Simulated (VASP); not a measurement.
Input of a VASP 6.6.1 run:

The input INCAR:

```
PREC = Accurate
ENCUT = 520
EDIFF = 1E-7
ISMEAR = 0
SIGMA = 0.1
LREAL = F
LASPH = T
NELM = 80
ALGO = Normal
ISIF = 2
LWAVE = F
LCHARG = F
GGA = PE
NBANDS = 20
```

The input KPOINTS:

```
Automatic mesh
0
Gamma
  12 12 6
```

Contents of POSCAR:

```
LaH
1.0
    4.0450604703      0.0000000000      0.0000000000
   -2.0225302352      3.5031251271      0.0000000000
    0.0000000000      0.0000000000      6.2447274396
La H
2 2
Direct
    0.6666666667      0.3333333333      0.7337644960
    0.3333333333      0.6666666667      0.2662355040
    0.6666666667      0.3333333333      0.3395552307
    0.3333333333      0.6666666667      0.6604447693
```

Potentials or basis: VASP PAW PBE potentials, release 64 (La, H).

Command:

```sh
$ cat potpaw_PBE.64/La/POTCAR potpaw_PBE.64/H/POTCAR > POTCAR
$ mpirun -np 1 vasp_std > vasp.out
```

**Question.** Predict the pressure.

**Answer.** -0.1 GPa.

**Question.** What does it give for the band gap on the k mesh?

**Answer.** Zero (bands 12 and 13 overlap by 1.23 eV).

**Question.** What does it give for the largest force?

**Answer.** 0.004 eV/Å.

Forces on the atoms (eV/Å):
```
La   0.000  0.000 -0.004
La   0.000  0.000  0.004
H    0.000  0.000  0.003
H    0.000  0.000 -0.003
```

Caveat: spin-orbit coupling is left out, which moves the levels of the heavy elements.

Time and hardware: the PBE single point behind this (4 atoms in its input) took 1.7 min (wall time) on one MPI rank of Intel Xeon 6975P-C (Granite Rapids). The host was shared with other jobs, which can slow a run.
